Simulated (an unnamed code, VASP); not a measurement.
## Ba2HfGa3 in VASP and in the unnamed code

The input INCAR:

```
ALGO = Normal
EDIFF = 1E-6
EDIFFG = -0.04
ENCUT = 600
GGA = PE
IBRION = 2
ISIF = 3
ISMEAR = 0
LASPH = T
LCHARG = F
LREAL = F
LWAVE = F
NELM = 80
NSW = 90
PREC = Accurate
SIGMA = 0.1
```

File KPOINTS:

```
k-points
0
Gamma
  3 3 4
```

File POSCAR:

```
Ba2HfGa3
1.0
    6.5027178410      0.0000000000      0.0000000000
   -3.2513589205      5.6315188439      0.0000000000
    0.0000000000      0.0000000000      3.9596211751
Ba Hf Ga
2 1 3
Direct
    0.3333333333      0.6666666667      0.0000000000
    0.6666666667      0.3333333333      0.0000000000
    0.0000000000      0.0000000000      0.0000000000
    0.5000000000      0.0000000000      0.5000000000
    0.5000000000      0.5000000000      0.5000000000
    0.0000000000      0.5000000000      0.5000000000
```

Input for the unnamed code:

```yaml
crystal:
  lattice:
    - [6.502717841, 0.0, 0.0]
    - [-3.2513589205, 5.6315188439, 0.0]
    - [0.0, 0.0, 3.9596211751]
  atoms:
    - { symbol: Ba, position: [0.3333333333, 0.6666666667, 0.0] }
    - { symbol: Ba, position: [0.6666666667, 0.3333333333, 0.0] }
    - { symbol: Hf, position: [0.0, 0.0, 0.0] }
    - { symbol: Ga, position: [0.5, 0.0, 0.5] }
    - { symbol: Ga, position: [0.5, 0.5, 0.5] }
    - { symbol: Ga, position: [0.0, 0.5, 0.5] }
basis:
  ecutwfc: 420
kpoints:
  mp_grid: { grid: [3, 3, 4] }
hamiltonian:
  xc: pbe
scf:
  occupations: { method: gaussian, width: 0.1 }
  lower_state_search: "off"
output:
  forces: true
  stress: true
  eigenvalues: true
relax:
  adjacent_minimum: "off"
  f_tol: 0.04
  max_steps: 70
  cell: { stress_tol: 0.4 }
```

Alike in both runs: task relaxation of cell and atoms; functional PBE; k mesh 3 × 3 × 4; occupations gaussian, width 0.1 eV; no spin polarisation.

|  | VASP | unnamed code |
| --- | --- | --- |
| version | VASP 6.6.1 | unnamed code |
| potentials or method | VASP PAW PBE potentials, release 64 (Ba_sv, Hf_pv, Ga_d), cutoff 600 eV | scalar-relativistic, plane waves, PAW |
| valence electrons in the cell | 69 | 85 |

```csv
,VASP,unnamed code,unnamed code less VASP
"gap on the k mesh at the Fermi level, each at its own relaxed structure (eV)",none,none,-
relaxed volume (Å³/atom),31.20,30.83,-0.367
relaxed length of the cell vector where the two differ most in proportion (Å),6.120,6.082,-0.0374
```

A gap of «none» marks a metal or a gap that the smearing closes. VASP's potentials hold 69 valence electrons a cell and the unnamed code's 85, so a difference there can come from the potentials and not from the codes.

The k mesh is coarse, so the values compare programs but aren't converged. Spin-orbit coupling is off throughout. Noted on VASP's run: the volume moved by over 15 %.

Run times:

|  | VASP | unnamed code |
| --- | --- | --- |
| wall time | not given | 105 s |
| run on | 1 core | 1 thread |
| processor | Intel Xeon 6975P-C (Granite Rapids) | Intel Xeon at 2.7 GHz |
| launch command | `mpirun -np 1 vasp_std > vasp.out` | `dft run input.yaml --threads 1 --pin off --max-ram 2560MiB --backend cpu --events-out ev --progress --plain --runs-dir out` |

Each time is that of a single run on a shared host, so it is rough. The unnamed code's time covers its whole relaxation, of 15 steps. The unnamed code was a development build.
